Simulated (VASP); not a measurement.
A run of VASP 6.6.1 is set up as follows.

INCAR

```
PREC = Accurate ; ENCUT = 600
EDIFF = 1E-6 ; ISMEAR = -1
SIGMA = 0.1 ; LREAL = F
LASPH = T ; NELM = 120
ALGO = Normal ; ISIF = 2
LWAVE = F ; LCHARG = F
GGA = PS ; NBANDS = 15
GGA_COMPAT = F
```

File KPOINTS:

```
Automatic mesh
0
Gamma
  6 6 6
```

Contents of POSCAR:

```
TiC
1.0
    0.0198300000      2.0669200000      2.2040700000
    2.2045800000      0.0253100000      2.1985900000
    2.2770600000      2.1339100000     -0.0471600000
Ti C
1 1
Direct
    0.0059900000      0.9922000000      0.9897800000
    0.5118700000      0.4943200000      0.5081400000
```

Potentials or basis: VASP PAW PBE potentials, release 64 (Ti_sv, C).

The run is started by

```sh
$ cat potpaw_PBE.64/Ti_sv/POTCAR potpaw_PBE.64/C/POTCAR > POTCAR
$ mpirun -np 1 vasp_std > vasp.out
```

(1) Estimate the pressure.

(2) What does it give for the largest force?

(3) Estimate the band gap on the k mesh.

## Answers

(1) -8.3 GPa.

(2) 0.757 eV/Å.

(3) zero (bands 8 and 9 overlap by 1.55 eV).

Caveat: the k points lie up to 0.42 Å⁻¹ apart, too coarse for converged energies and pressures of a metal; the PAW data sets were made with another functional, which shifts forces and pressure a little.

Timing: the PBEsol single point behind this (2 atoms in its input) took 33 s of wall time on one MPI rank of Intel Xeon 8481C. The host was shared, so the time is rough.
